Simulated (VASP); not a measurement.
Wanted: the native input for a VASP 6.6.1 run.

| Item | Value |
| --- | --- |
| Task | single point |
| Functional | PBE |
| Potentials or basis | VASP PAW PBE potentials, release 64 (Ti_sv) |
| Cutoff | 500 eV |
| k mesh | 11 × 11 × 11 |
| Occupations | fermi-dirac, width 0.05 eV |
| Spin | no spin polarisation |
| Dipole correction | no |
| Further INCAR settings | ALGO = Normal; EDIFF = 1e-06; NBANDS = 12 |

The structure of Ti lies in POSCAR:

```
Ti
1.0
   -1.6299862453      1.6299862453      1.6299862453
    1.6299862453     -1.6299862453      1.6299862453
    1.6299862453      1.6299862453     -1.6299862453
Ti
1
Direct
    0.0000000000      0.0000000000      0.0000000000
```

This isn't the form of Ti at room conditions, which is hcp.

The input as run:

INCAR

```
SYSTEM = Ti
PREC = Accurate ; ENCUT = 500
EDIFF = 1E-6 ; ISMEAR = -1
SIGMA = 0.05 ; LREAL = .False.
LASPH = .True. ; NELM = 120
ALGO = Normal ; ISIF = 2
LWAVE = .False. ; LCHARG = .False.
GGA = PE ; NBANDS = 12
GGA_COMPAT = .False.
```

KPOINTS

```
regular mesh
0
Gamma
  11 11 11
  0 0 0
```

Potentials or basis: VASP PAW PBE potentials, release 64 (Ti_sv).

Launch:

```sh
$ cat potpaw_PBE.64/Ti_sv/POTCAR > POTCAR
$ mpirun -np 1 vasp_std > vasp.out
```

It gave:

```yaml
Pressure: -0.8 GPa
Band_gap_on_the_k_mesh: zero (bands 6 and 7 overlap by 1.60 eV)
```

Wall time 8.2 s on 1 thread of Intel(R) Xeon(R) Platinum 8488C (Sapphire Rapids), on a shared host, peak memory 0.14 GiB.
